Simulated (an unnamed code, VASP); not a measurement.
**Al4Cl in VASP and in the unnamed code**

```
Al Cl
1.0
     4.39938    0.00000    0.00000
     0.00000    4.39938    0.00000
     0.00000    0.00000    4.39938
Al Cl
4 1
Cartesian
  2.1997 2.1997 2.1997
  0.0000 2.1997 2.1997
  2.1997 0.0000 2.1997
  2.1997 2.1997 0.0000
  0.0000 0.0000 0.0000
```

Change from the starting cell: species swapped into the Mn4N type (Pm-3m, No. 221).

Alike in both runs: task relaxation of cell and atoms; functional PBE; k mesh 4 × 4 × 4; occupations gaussian, width 0.1 eV; no spin polarisation.

|  | VASP | unnamed code |
| --- | --- | --- |
| version | VASP 6.6.1 | unnamed code |
| potentials or method | VASP PAW PBE potentials, release 64 (Al, Cl), cutoff 600 eV | scalar-relativistic, plane waves, PAW |
| valence electrons in the cell | 19 | 19 |

The unnamed code gave:

```
gap on the k mesh at the Fermi level, each at its own relaxed structure (eV) : none
relaxed volume (Å³/atom)                                                     : 26.11
relaxed cell length with the largest relative difference (Å)                 : 5.073
```

Problem. Estimate VASP's values.

Solution. gap on the k mesh at the Fermi level, each at its own relaxed structure (eV): none; relaxed volume (Å³/atom): 26.22; relaxed cell length with the largest relative difference (Å): 5.080.

A gap of «none» marks a metal or a gap that the smearing closes.

Noted on VASP's run: the volume moved by over 15 %.

How long it took:

|  | VASP | unnamed code |
| --- | --- | --- |
| wall time | not given | 15 s |
| run on | 1 core | 1 thread |
| processor | AMD EPYC 9R45 (Zen 5) | Intel Xeon at 2.5 GHz (Skylake/Cascade Lake) |
| launch command | `mpirun -np 1 vasp_std > vasp.out` | `dft run input.yaml --threads 1 --pin off --max-ram 2560MiB --backend cpu --events-out ev --progress --plain --runs-dir out` |

Each run was timed once on a host shared with other jobs, which can slow it. The unnamed code's time covers its whole relaxation, of 6 steps. The unnamed code was a development build. These times show the scale of the cost.
